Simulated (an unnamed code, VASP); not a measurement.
HfN: VASP beside the unnamed code

The input INCAR:

```
ALGO = Normal
EDIFF = 1E-7
EDIFFG = -0.002
ENCUT = 600
GGA = PS
GGA_COMPAT = False
IBRION = 2
ISIF = 3
ISMEAR = -1
LASPH = True
LCHARG = False
LREAL = False
LWAVE = False
NELM = 120
NELMIN = 4
NSW = 100
PREC = Accurate
SIGMA = 0.05
```

File KPOINTS:

```
k-points
0
Gamma
  12 12 12
```

File POSCAR:

```
HfN
1.0
    0.0000000000      2.2560000000      2.2560000000
    2.2560000000      0.0000000000      2.2560000000
    2.2560000000      2.2560000000      0.0000000000
Hf N
1 1
Direct
    0.0000000000      0.0000000000      0.0000000000
    0.5000000000      0.5000000000      0.5000000000
```

Input for the unnamed code:

```yaml
crystal:
  lattice:
    - [0.0, 2.256, 2.256]
    - [2.256, 0.0, 2.256]
    - [2.256, 2.256, 0.0]
  atoms:
    - { symbol: Hf, position: [0.0, 0.0, 0.0] }
    - { symbol: "N", position: [0.5, 0.5, 0.5] }
kpoints:
  mp_grid: { grid: [12, 12, 12] }
scf:
  occupations: { method: fermi_dirac, width: 0.05 }
hamiltonian:
  xc: pbesol
  pseudopotentials: { kind: paw }
relax:
  f_tol: 0.002
  max_steps: 80
  cell: {}
output:
  forces: true
  stress: true
```

Alike in both runs: task relaxation of cell and atoms; functional PBEsol; k mesh 12 × 12 × 12; occupations fermi-dirac, width 0.05 eV; no spin polarisation.

|  | VASP | unnamed code |
| --- | --- | --- |
| version | VASP 6.6.1 | unnamed code |
| potentials or method | VASP PAW PBE potentials, release 64 (Hf_pv, N) | PAW with the unnamed code's default frozen-core files, scalar-relativistic |
| plane-wave cutoff (eV) | 600 | 420 |
| valence electrons in the cell | 15 | 31 |

|  | VASP | unnamed code | unnamed code less VASP |
| --- | --- | --- | --- |
| relaxed volume (Å³/atom) | 11.31 | 11.40 | +0.092 |
| relaxed length of the cell vector where the two differ most in proportion (Å) | 3.174 | 3.183 | +0.0086 |

VASP's potentials were made for PBE, not for PBEsol. VASP's potentials hold 15 valence electrons a cell and the unnamed code's 31, so a difference there can come from the potentials and not from the codes.

Neither program's run includes spin-orbit coupling.

Run times:

- unnamed code: 7.5 s of wall time on 2 threads of an Arm Neoverse N1, started by `dft run input.yaml --threads 2 --pin off --max-ram 6144MiB --backend cpu --events-out ev --progress --plain --runs-dir out`.

Each run was timed once on a shared host, so it is rough. The unnamed code's time covers its whole relaxation, of 4 steps. The unnamed code was a development build.
